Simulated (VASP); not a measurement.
CsH, 4 atoms in the cell. Symmetry: P6_3/mmc, No. 194, hexagonal system. The conventional cell has a = 4.368 Å, b = 4.368 Å, c = 7.849 Å, α = 90.00°, β = 90.00°, γ = 120.00°. Within 4.2 Å of Cs (site symmetry -3m) lie 6 H at 3.20 Å and 2 Cs at 3.92 Å. Within 4.2 Å of H (site symmetry -6m2) lie 6 Cs at 3.20 Å. 

```yaml
Program: VASP 6.6.1
Task: single point
Functional: r2SCAN
Potentials_or_basis: VASP PAW PBE potentials, release 64 (Cs_sv, H)
Cutoff: 550 eV
k_mesh: 6 × 6 × 2
Occupations: gaussian, width 0.01 eV
Spin: no spin polarisation
Dipole_correction: no
Further_INCAR_settings: ALGO = Normal; EDIFF = 1e-06; NBANDS = 18
```

Potentials or basis: VASP PAW PBE potentials, release 64 (Cs_sv, H).

Run with:

```console
$ cat potpaw_PBE.64/Cs_sv/POTCAR potpaw_PBE.64/H/POTCAR > POTCAR
$ cp INCAR.step1 INCAR
$ mpirun -np 1 vasp_std > vasp.out
$ cp INCAR.step2 INCAR
$ mpirun -np 1 vasp_std > vasp.out
```

Hardware: 1 thread of Intel Xeon 8481C, with other jobs on the host.

**Question.** How long does it take, and how much memory?

**Answer.** It took 96 s on 1 thread of Intel Xeon 8481C, with other jobs on the host, peak memory 0.3 GiB. Counts: k points 14.
